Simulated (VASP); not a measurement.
Write the native input for VASP 6.6.1 that does the following.

```
Task                   : single point
Functional             : PBE
Potentials or basis    : VASP PAW PBE potentials, release 64 (Ba_sv, Ti_sv, O)
Cutoff                 : 600 eV
k mesh                 : 8 × 8 × 8
Occupations            : gaussian, width 0.02 eV
Spin                   : no spin polarisation
Dipole correction      : no
Further INCAR settings : ALGO = Normal; EDIFF = 1e-06; NBANDS = 28
```

The structure of BaTiO3 lies in POSCAR:

```
BaTiO3
1.0
    4.0194532087      0.0000000000      0.0000000000
    0.0000000000      4.0194532087      0.0000000000
    0.0000000000      0.0000000000      4.0194532087
Ba Ti O
1 1 3
Direct
    0.0000000000      0.0000000000      0.0000000000
    0.5000000000      0.5000000000      0.5000000000
    0.5000000000      0.5000000000      0.0000000000
    0.0000000000      0.5000000000      0.5000000000
    0.5000000000      0.0000000000      0.5000000000
```

One way to write it, as run:

INCAR

```
SYSTEM = BaTiO3
PREC = Accurate ; ENCUT = 600
EDIFF = 1E-6 ; ISMEAR = 0
SIGMA = 0.02 ; LREAL = .False.
LASPH = .True. ; NELM = 120
ALGO = Normal ; ISIF = 2
LWAVE = .False. ; LCHARG = .False.
GGA = PE ; NBANDS = 28
GGA_COMPAT = .False.
```

KPOINTS

```
regular mesh
0
Gamma
  8 8 8
  0 0 0
```

Potentials or basis: VASP PAW PBE potentials, release 64 (Ba_sv, Ti_sv, O).

Launch:

```sh
$ cat potpaw_PBE.64/Ba_sv/POTCAR potpaw_PBE.64/Ti_sv/POTCAR potpaw_PBE.64/O/POTCAR > POTCAR
$ mpirun -np 1 vasp_std > vasp.out
```

It gave:

```
Pressure               : 1.5 GPa
Band gap on the k mesh : 1.72 eV (least direct gap 1.88 eV)
```

Caveat: spin-orbit coupling is left out, which moves the levels of the heavy elements.

It took 54 s on 1 thread of Intel Xeon 8481C (shared host), peak memory 0.23 GiB.
